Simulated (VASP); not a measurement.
# MgPd: vibrations by perturbation theory with PBEsol

The system is MgPd.

```
Mg Pd
1.0
     3.14287    0.00000    0.00000
     0.00000    3.14287    0.00000
     0.00000    0.00000    3.14287
Mg Pd
1 1
Direct
  0.00000 0.00000 0.00000
  0.50000 0.50000 0.50000
```

This cell differs from its parent crystal: displacement of 0.002 Å.

- Program: VASP 6.6.1
- Task: vibrations by perturbation theory
- Functional: PBEsol
- Potentials or basis: VASP PAW PBE potentials, release 64 (Mg, Pd)
- Cutoff: 600 eV
- k mesh: 10 × 10 × 10
- Occupations: fermi-dirac, width 0.1 eV
- Spin: no spin polarisation
- Dipole correction: no
- Further INCAR settings: ALGO = Normal; EDIFF = 1e-08; NBANDS = 13; IBRION = 8; NSW = 1

```json
{"Highest phonon frequency at Γ": "249 cm⁻¹"}
```

Phonon frequencies in cm⁻¹ (negative: imaginary):
| q point | frequencies |
| --- | --- |
| (0.000, 0.000, 0.000) | 0 0 0 249 249 249 |

Run time: 2.7 min on 1 thread of Intel Xeon 8481C (shared host), peak memory 0.3 GiB.

Caveat: the cell differs from its parent crystal (displacement of 0.002 Å).
